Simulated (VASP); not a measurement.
# AgAuBr2Cl6 (I4/mmm) in VASP: single point with PBE

Aim: the single point of AgAuBr2Cl6 with PBE.

Program: VASP 6.6.1. These are calculated values, not measurements. Logs are shortened: lines on timing, memory, paths and dates and some standing lists are left out, and cuts for length are marked.

## 1. The cell of the first run

The typed cell holds 10 atoms: a = 6.506 Å, b = 6.506 Å, c = 6.505 Å, α = 59.99°, β = 59.99°, γ = 90.00°.

## 2. Single point, PBE

The input, INCAR:

```
PREC = Accurate
ENCUT = 500
EDIFF = 1E-6
ISMEAR = -1
SIGMA = 0.1
LREAL = F
LASPH = T
NELM = 120
ALGO = Normal
ISIF = 2
LWAVE = F
LCHARG = T
GGA = PE
LELF = T
LVHAR = T
NBANDS = 50
GGA_COMPAT = F
```

The input, KPOINTS:

```
Automatic mesh
0
Gamma
  6 6 6
```

The input, POSCAR:

```
AgAuBr2Cl6
1.0
    0.0000000000      6.5064449424     -0.0000003088
    6.5064449424      0.0000000000     -0.0000003088
    3.2532222529      3.2532222529     -4.5991911707
Au Ag Br Cl
1 1 2 6
Direct
    0.0000000000      0.0000000000      0.0000000000
    0.5000000000      0.5000000000      0.0000000000
    0.7500000000      0.2500000000      0.5000000000
    0.2500000000      0.7500000000      0.5000000000
    0.2494036626      0.2494036626      0.5011926747
    0.7505963374      0.7505963374      0.4988073253
    0.2493549382      0.2493549382      0.0000000000
    0.2493549382      0.7506450618      0.0000000000
    0.7506450618      0.7506450618      0.0000000000
    0.7506450618      0.2493549382      0.0000000000
```

Potentials or basis: VASP PAW PBE potentials, release 64 (Au, Ag, Br, Cl).

On the command line:

```sh
$ cat potpaw_PBE.64/Au/POTCAR potpaw_PBE.64/Ag/POTCAR potpaw_PBE.64/Br/POTCAR potpaw_PBE.64/Cl/POTCAR > POTCAR
$ mpirun -np 1 vasp_std > vasp.out
```

OUTCAR:

```text
PREC = Accurate
   ENCUT = 500
   EDIFF = 1E-6
   ISMEAR = -1
   LREAL = F
   LASPH = T
   NELM = 120
   ISIF = 2
   GGA = PE

 ion  position               nearest neighbor table
   1  0.000  0.000  0.000-   5 2.29   6 2.29   8 2.29  10 2.29   9 2.29   7 2.29
   2  0.500  0.500  0.000-   5 2.31   6 2.31  10 2.31   8 2.31   7 2.31   9 2.31
   3  0.750  0.250  0.500-
   4  0.250  0.750  0.500-
   5  0.249  0.249  0.501-   1 2.29   2 2.31
   6  0.751  0.751  0.499-   1 2.29   2 2.31
   7  0.249  0.249  0.000-   1 2.29   2 2.31
   8  0.249  0.751  0.000-   1 2.29   2 2.31
   9  0.751  0.751  0.000-   1 2.29   2 2.31
  10  0.751  0.249  0.000-   1 2.29   2 2.31

  LATTYP: Found a body centered tetragonal cell.
 ALAT       =     6.5064449424
 C/A-ratio  =     1.4137338908

  Lattice vectors:

 A1 = (  -3.2532222529,   3.2532226895,   4.5991908619)
 A2 = (   3.2532226895,  -3.2532222529,   4.5991908619)
 A3 = (   3.2532222529,   3.2532222529,  -4.5991911707)

Analysis of symmetry for initial positions (statically):
=====================================================================
 Subroutine PRICEL returns:
 Original cell was already a primitive cell.

 Routine SETGRP: Setting up the symmetry group for a
 body centered tetragonal supercell.

 Subroutine GETGRP returns: Found 16 space group operations
 (whereof 16 operations were pure point group operations)
 out of a pool of 16 trial point group operations.

The static configuration has the point symmetry D_4h.

Analysis of symmetry for dynamics (positions and initial velocities):
=====================================================================
 Subroutine PRICEL returns:
 Original cell was already a primitive cell.

 Routine SETGRP: Setting up the symmetry group for a
 body centered tetragonal supercell.

 Subroutine GETGRP returns: Found 16 space group operations
 (whereof 16 operations were pure point group operations)
 out of a pool of 16 trial point group operations.

The dynamic configuration has the point symmetry D_4h.

 Subroutine INISYM returns: Found 16 space group operations
 (whereof 16 operations are pure point group operations),
 and found     1 'primitive' translations

----------------------------------------------------------------------------------------
[... 114 lines left out ...]
   NFREE  =      0    steps in history (QN), initial steepest desc. (CG)
   ISIF   =      2    stress and relaxation
   ISYM   =      2    0-nonsym 1-usesym 2-fastsym
   POTIM  = 0.5000    time-step for ionic-motion
   TEBEG  =    0.0;   TEEND  =   0.0 temperature during run
   PSTRESS=    0.0 pullay stress
   NELECT =      78.0000    total number of electrons
   NUPDOWN=      -1.0000    fix difference up-down
   EMIN   =  10.00;   EMAX   =-10.00  energy-range for DOS
   EFERMI =   0.00;   METHOD = LEGACY
   ISMEAR =    -1;   SIGMA  =   0.10  broadening in eV -4-tet -1-fermi 0-gaus
   EFERMI_NEDOS =   21; number of points for ismear=-14 and -15
   IALGO  =     38    algorithm
   IMIX   =      4    mixing-type and parameters
     AMIX     =   0.40;   BMIX     =  1.00
     AMIX_MAG =   1.60;   BMIX_MAG =  1.00
  volume/ion in A,a.u.               =      19.47       131.39
  Fermi-wavevector in a.u.,A,eV,Ry     =   1.206841  2.280599 19.816411  1.456465
  Thomas-Fermi vector in A             =   2.342496
   LORBIT       =      0    0 simple, 1 ext, 2 COOP (PROOUT), +10 PAW based schemes
   GGA     = PE    functional components
   LHFCALC =     F    Hartree Fock is set to
   AEXX    =    0.0000 exact exchange contribution
   IVDW    =     0    specifies the selected vdW correction
   LEPSILON=     F    determine dielectric tensor
   LRPA    =     F    only Hartree local field effects (RPA)
 non-spin polarized calculation
  energy-cutoff  :      500.00
  volume of cell :      194.70
 maximum number of plane-waves:      4968
   NGX = 23   NGY = 23   NGZ = 23

 number of electron      78.0000003 magnetization

 Free energy of the ion-electron system (eV)
  ---------------------------------------------------
  ext. energy  EPLUGINS =         0.00000000
  ---------------------------------------------------
  free energy    TOTEN  =       -16.23244744 eV

  energy without entropy =      -15.86863440  energy(sigma->0) =      -16.05054092

 E-fermi :   4.1759     XC(G=0): -10.2261

 val. band max:        4.1707796007   @ k =   0.3333   0.3333   0.1667
 cond. band min:       4.1858147280   @ k =   0.0000   0.0000   0.3333
 fundamental gap:      0.0150351273
 Fermi energy:         4.1759240079

 k-point     1 :       0.0000    0.0000    0.0000
  band No.  band energies     occupation
      1     -12.3419      2.00000
      2     -10.9901      2.00000
      3     -10.9890      2.00000
      4     -10.9212      2.00000
      5     -10.9200      2.00000
      6     -10.9200      2.00000
[... 1261 lines left out ...]
     49      13.7555      0.00000
     50      13.9183      0.00000

 [... further k-points ...]

------------------------ aborting loop because EDIFF is reached ----------------------------------------

  FORCE on cell =-STRESS in cart. coord.  units (eV):
  Direction    XX          YY          ZZ          XY          YZ          ZX
  --------------------------------------------------------------------------------------
  -------------------------------------------------------------------------------------
  Total       23.9330799     23.9330799     23.9960968      0.0000000      0.0000000      0.0000000
  in kB      196.9428513    196.9428513    197.4614110      0.0000000      0.0000000      0.0000000
  external PRESSURE =     197.1157045 kB  Pullay stress =       0.0000000 kB

 VOLUME and BASIS-vectors are now :
 -----------------------------------------------------------------------------
  energy-cutoff  :      500.00
  volume of cell :      194.70
      direct lattice vectors                 reciprocal lattice vectors
     0.000000000  6.506444942 -0.000000309     0.000000005  0.153693767  0.108714768
     6.506444942  0.000000000 -0.000000309     0.153693767  0.000000005  0.108714768
     3.253222253  3.253222253 -4.599191171    -0.000000010 -0.000000010 -0.217429550

 POSITION                                       TOTAL-FORCE (eV/Angst)
 -----------------------------------------------------------------------------------
      0.00000      0.00000      0.00000        -0.000000      0.000000     -0.000000
      3.25322      3.25322     -0.00000        -0.000000      0.000000     -0.000000
      3.25322      6.50644     -2.29960        -0.000000     -0.000000     -0.000000
      6.50644      3.25322     -2.29960        -0.000000     -0.000000     -0.000000
      3.25322      3.25322     -2.30508        -0.000000     -0.000000     -0.015658
      6.50644      6.50644     -2.29411         0.000000      0.000000      0.015658
      1.62241      1.62241     -0.00000        -0.007349     -0.007349      0.000000
      4.88403      1.62241     -0.00000         0.007349     -0.007349     -0.000000
      4.88403      4.88403     -0.00000         0.007349      0.007349     -0.000000
      1.62241      4.88403     -0.00000        -0.007349      0.007349     -0.000000
 -----------------------------------------------------------------------------------
    total drift:                               -0.000000      0.000000      0.000000

  FREE ENERGIE OF THE ION-ELECTRON SYSTEM (eV)
  ---------------------------------------------------
  free  energy   TOTEN  =       -16.2324474359 eV

  energy  without entropy=      -15.8686344044  energy(sigma->0) =      -16.05054092
```

stdout:

```text
POSCAR found type information on POSCAR AuAgBrCl
 POSCAR found :  4 types and      10 ions
 scaLAPACK will be used
 LDA part: xc-table for (Slater+PW92), standard interpolation
 POSCAR, INCAR and KPOINTS ok, starting setup
 FFT: planning ... GRIDC
 FFT: planning ... GRID_SOFT
 FFT: planning ... GRID
 WAVECAR not read
 entering main loop
```

Wall time 4.2 min (1 thread of Intel Xeon (Emerald Rapids), shared host); peak memory 0.49 GiB.

What came out:

```yaml
Free_energy: -16.2324 eV
Pressure: 19.7 GPa
Largest_force: 0.016 eV/Å
Band_gap_on_the_k_mesh: zero (bands 39 and 40 overlap by 0.69 eV)
```

Forces in eV/Å, atoms in the order of the input:
```
Au   0.000  0.000  0.000
Ag   0.000  0.000  0.000
Br   0.000  0.000  0.000
Br   0.000  0.000  0.000
Cl   0.000  0.000 -0.016
Cl   0.000  0.000  0.016
Cl  -0.007 -0.007  0.000
Cl   0.007 -0.007  0.000
Cl   0.007  0.007  0.000
Cl  -0.007  0.007  0.000
```

Caveat: the cell stands under pressure; spin-orbit coupling is left out, which moves the levels of the heavy elements.
